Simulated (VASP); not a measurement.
# Mo3N2 (Pm-3m) in VASP: a series of runs, part 3 of 3

VASP 6.6.1.

**6. Single point, PBE, collinear spin**

This run uses another cell than the first one, of 14.96 Å³/atom.

Contents of INCAR:

```
SYSTEM = Mo3N2
ALGO     = Normal         ! electronic algorithm
EDIFF    = 1E-7           ! SCF threshold, eV
ENCUT    = 520            ! plane-wave cutoff, eV
GGA      = PE             ! functional
ISIF     = 2              ! what is computed and relaxed
ISMEAR   = 0              ! smearing method
ISPIN    = 2              ! spin polarisation
LASPH    = .TRUE.         ! aspherical terms in the spheres
LCHARG   = .FALSE.        ! write CHGCAR
LMAXMIX  = 4              ! l up to which the mixer works
LORBIT   = 11             ! projections on sites
LREAL    = .FALSE.        ! projectors in reciprocal space
LWAVE    = .FALSE.        ! write WAVECAR
MAGMOM   = 1 1 1 0 0      ! initial moments
NBANDS   = 38             ! bands
NELM     = 150            ! most SCF steps
PREC     = Accurate       ! precision mode
SIGMA    = 0.1            ! smearing width, eV
```

Contents of KPOINTS:

```
k-points
0
G
  4 4 4
  0 0 0
```

Contents of POSCAR:

```
Mo3N2
1.0
    4.2135579600      0.0000000000      0.0000000000
    0.0000000000      4.2135579600      0.0000000000
    0.0000000000      0.0000000000      4.2135579600
Mo N
3 2
Direct
    0.5000000000      0.0000000000      0.0000000000
    0.0000000000      0.5000000000      0.0000000000
    0.0000000000      0.0000000000      0.5000000000
    0.5000000000      0.5000000000      0.5000000000
    0.0000000000      0.0000000000      0.0000000000
```

Potentials or basis: VASP PAW PBE potentials, release 64 (Mo_sv, N).

The run is started by

```bash
> cat potpaw_PBE.64/Mo_sv/POTCAR potpaw_PBE.64/N/POTCAR > POTCAR
> mpirun -np 1 vasp_std > vasp.out
```

OUTCAR:

```text
SYSTEM = Mo3N2
   EDIFF = 1E-7
   ENCUT = 520
   GGA = PE
   ISIF = 2
   ISMEAR = 0
   ISPIN = 2
   LASPH = .TRUE.
   LORBIT = 11
   LREAL = .FALSE.
   NELM = 150
   PREC = Accurate

 ion  position               nearest neighbor table
   1  0.500  0.000  0.000-   5 2.11   5 2.11   2 2.98   3 2.98   2 2.98   2 2.98   3 2.98   3 2.98
                             3 2.98   2 2.98
   2  0.000  0.500  0.000-   5 2.11   5 2.11   1 2.98   3 2.98   1 2.98   3 2.98   3 2.98   3 2.98
                             1 2.98   1 2.98
   3  0.000  0.000  0.500-   5 2.11   5 2.11   1 2.98   1 2.98   2 2.98   2 2.98   2 2.98   2 2.98
                             1 2.98   1 2.98
   4  0.500  0.500  0.500-
   5  0.000  0.000  0.000-   1 2.11   2 2.11   3 2.11   3 2.11   2 2.11   1 2.11

  LATTYP: Found a simple cubic cell.
 ALAT       =     4.2135579600

  Lattice vectors:

 A1 = (   4.2135579600,   0.0000000000,   0.0000000000)
 A2 = (   0.0000000000,   4.2135579600,   0.0000000000)
 A3 = (   0.0000000000,   0.0000000000,   4.2135579600)

Analysis of symmetry for initial positions (statically):
=====================================================================
 Subroutine PRICEL returns:
 Original cell was already a primitive cell.

 Routine SETGRP: Setting up the symmetry group for a
 simple cubic supercell.

 Subroutine GETGRP returns: Found 48 space group operations
 (whereof 48 operations were pure point group operations)
 out of a pool of 48 trial point group operations.

The static configuration has the point symmetry O_h .

Analysis of symmetry for dynamics (positions and initial velocities):
=====================================================================
 Subroutine PRICEL returns:
 Original cell was already a primitive cell.

 Routine SETGRP: Setting up the symmetry group for a
 simple cubic supercell.

 Subroutine GETGRP returns: Found 48 space group operations
 (whereof 48 operations were pure point group operations)
 out of a pool of 48 trial point group operations.
[... 160 lines left out ...]
 cond. band min:       8.4724034058   @ k =   0.5000   0.5000   0.0000
 fundamental gap:      0.2408262411
 Fermi energy:         8.4348371201

 spin component 1

 k-point     1 :       0.0000    0.0000    0.0000
  band No.  band energies     occupation
      1     -53.0831      1.00000
      2     -52.9580      1.00000
      3     -52.9580      1.00000
      4     -27.4381      1.00000
      5     -27.4381      1.00000
      6     -27.4381      1.00000
[... 399 lines left out ...]
     37      13.6573      0.00000
     38      13.6573      0.00000
 Fermi energy:         8.4348371201

 spin component 2

 k-point     1 :       0.0000    0.0000    0.0000
  band No.  band energies     occupation
      1     -53.0831      1.00000
      2     -52.9580      1.00000
      3     -52.9580      1.00000
      4     -27.4381      1.00000
      5     -27.4381      1.00000
      6     -27.4381      1.00000
[... 399 lines left out ...]
     37      13.6573      0.00000
     38      13.6573      0.00000

------------------------ aborting loop because EDIFF is reached ----------------------------------------

  FORCE on cell =-STRESS in cart. coord.  units (eV):
  Direction    XX          YY          ZZ          XY          YZ          ZX
  --------------------------------------------------------------------------------------
  -------------------------------------------------------------------------------------
  Total      -11.2317008    -11.2317008    -11.2317008      0.0000000      0.0000000     -0.0000000
  in kB     -240.5521225   -240.5521225   -240.5521225      0.0000000      0.0000000     -0.0000000
  external PRESSURE =    -240.5521225 kB  Pullay stress =       0.0000000 kB

 VOLUME and BASIS-vectors are now :
 -----------------------------------------------------------------------------
  energy-cutoff  :      520.00
  volume of cell :       74.81
      direct lattice vectors                 reciprocal lattice vectors
     4.213557960  0.000000000  0.000000000     0.237329119  0.000000000  0.000000000
     0.000000000  4.213557960  0.000000000     0.000000000  0.237329119  0.000000000
     0.000000000  0.000000000  4.213557960     0.000000000  0.000000000  0.237329119

 POSITION                                       TOTAL-FORCE (eV/Angst)
 -----------------------------------------------------------------------------------
      2.10678      0.00000      0.00000         0.000000      0.000000      0.000000
      0.00000      2.10678      0.00000         0.000000      0.000000      0.000000
      0.00000      0.00000      2.10678         0.000000      0.000000      0.000000
      2.10678      2.10678      2.10678         0.000000      0.000000      0.000000
      0.00000      0.00000      0.00000         0.000000      0.000000      0.000000
 -----------------------------------------------------------------------------------
    total drift:                                0.000000      0.000000     -0.000000

  FREE ENERGIE OF THE ION-ELECTRON SYSTEM (eV)
  ---------------------------------------------------
  free  energy   TOTEN  =       -44.5567535121 eV

  energy  without entropy=      -44.5403143096  energy(sigma->0) =      -44.54853391

 total charge

# of ion       s       p       d       tot
------------------------------------------
    1        2.264   6.132   3.803  12.200
    2        2.264   6.132   3.803  12.200
    3        2.264   6.132   3.803  12.200
    4        1.400   1.914   0.000   3.314
    5        1.243   2.524   0.000   3.767
--------------------------------------------------
tot          9.436  22.834  11.409  43.680

 magnetization (x)

# of ion       s       p       d       tot
------------------------------------------
    1        0.000   0.000   0.000   0.000
    2        0.000   0.000   0.000   0.000
    3        0.000   0.000   0.000   0.000
    4       -0.000  -0.000   0.000  -0.000
    5       -0.000  -0.000   0.000  -0.000
--------------------------------------------------
tot          0.000  -0.000   0.000   0.000
```

OSZICAR:

```text
N       E                     dE             d eps       ncg     rms          rms(c)
DAV:   1     0.551465706665E+03    0.55147E+03   -0.30861E+04  1528   0.137E+03
DAV:   2    -0.291635271689E+02   -0.58063E+03   -0.56277E+03  1702   0.436E+02
DAV:   3    -0.503494418517E+02   -0.21186E+02   -0.20508E+02  1870   0.809E+01
DAV:   4    -0.506405260737E+02   -0.29108E+00   -0.29057E+00  1632   0.936E+00
DAV:   5    -0.506433402597E+02   -0.28142E-02   -0.28128E-02  1780   0.866E-01    0.311E+01
DAV:   6    -0.479113218348E+02    0.27320E+01   -0.33261E+01  1832   0.311E+01    0.145E+01
DAV:   7    -0.451242964549E+02    0.27870E+01   -0.10720E+01  1828   0.126E+01    0.807E+00
DAV:   8    -0.445968552260E+02    0.52744E+00   -0.15953E+00  1786   0.483E+00    0.424E+00
DAV:   9    -0.445596869005E+02    0.37168E-01   -0.25079E-01  1640   0.265E+00    0.115E+00
DAV:  10    -0.445571587922E+02    0.25281E-02   -0.79952E-03  1664   0.571E-01    0.389E-01
DAV:  11    -0.445568109605E+02    0.34783E-03   -0.72943E-03  1674   0.529E-01    0.201E-01
DAV:  12    -0.445567415835E+02    0.69377E-04   -0.59337E-04  1700   0.132E-01    0.469E-02
DAV:  13    -0.445567514490E+02   -0.98654E-05   -0.81650E-05  1752   0.481E-02    0.206E-02
DAV:  14    -0.445567535898E+02   -0.21408E-05   -0.52138E-06  1610   0.140E-02    0.527E-03
DAV:  15    -0.445567537189E+02   -0.12913E-06   -0.34629E-07  1420   0.352E-03    0.126E-03
DAV:  16    -0.445567535735E+02    0.14535E-06   -0.33420E-08   820   0.135E-03    0.743E-04
DAV:  17    -0.445567535121E+02    0.61407E-07   -0.72628E-09   820   0.650E-04
   1 F= -.44556754E+02 E0= -.44548534E+02  d E =-.164392E-01  mag=    -0.0000
```

stdout:

```text
POSCAR found type information on POSCAR MoN
 POSCAR found :  2 types and       5 ions
 scaLAPACK will be used
 LDA part: xc-table for (Slater+PW92), standard interpolation
 POSCAR, INCAR and KPOINTS ok, starting setup
 FFT: planning ... GRIDC
 FFT: planning ... GRID_SOFT
 FFT: planning ... GRID
 WAVECAR not read
 entering main loop
```

It took 94 s on 1 thread of Oxide Virtual Turin-like, shared host; peak memory 0.18 GiB.

Results:

| Quantity | Value |
| --- | --- |
| Free energy | -44.5568 eV |
| Pressure | -24.1 GPa |
| Band gap on the k mesh | zero (filled and empty bands overlap) |
| Net moment | 0.00 μB per cell |
| Valence electrons inside the program's atomic spheres | Mo 12.20; N 3.31, 3.77 |

Caveat: the k points lie up to 0.37 Å⁻¹ apart, too coarse for converged energies and pressures of a metal.

**7. Summary**

| task | spin | cell | k mesh | cutoff (eV) | gap on the mesh (eV) | pressure (GPa) | moment (μB) |
| --- | --- | --- | --- | --- | --- | --- | --- |
| single point | off | a = 4.031 Å, 5 atoms | 10 × 10 × 10 | 520 | none | 0.4 | - |
| relaxation of cell and atoms | off | relaxed from a = 4.033 Å, 5 atoms | 10 × 10 × 10 | 600 | none | 0.0 | - |
| single point | collinear | a = 4.033 Å, 5 atoms | 4 × 4 × 4 | 520 | none | 0.1 | 0.00 |
| single point | collinear | a = 4.214 Å, 5 atoms | 4 × 4 × 4 | 520 | none | -24.1 | 0.00 |

Alike in all rows: level PBE; potentials or basis VASP PAW PBE potentials, release 64 (Mo_sv, N); smearing gaussian 0.1 eV.

Caveats: some runs use coarse meshes.

Absolute energies hang on the potentials; compare differences alone.

The gap in the log of VASP goes by the Fermi energy; the results here count the filled bands.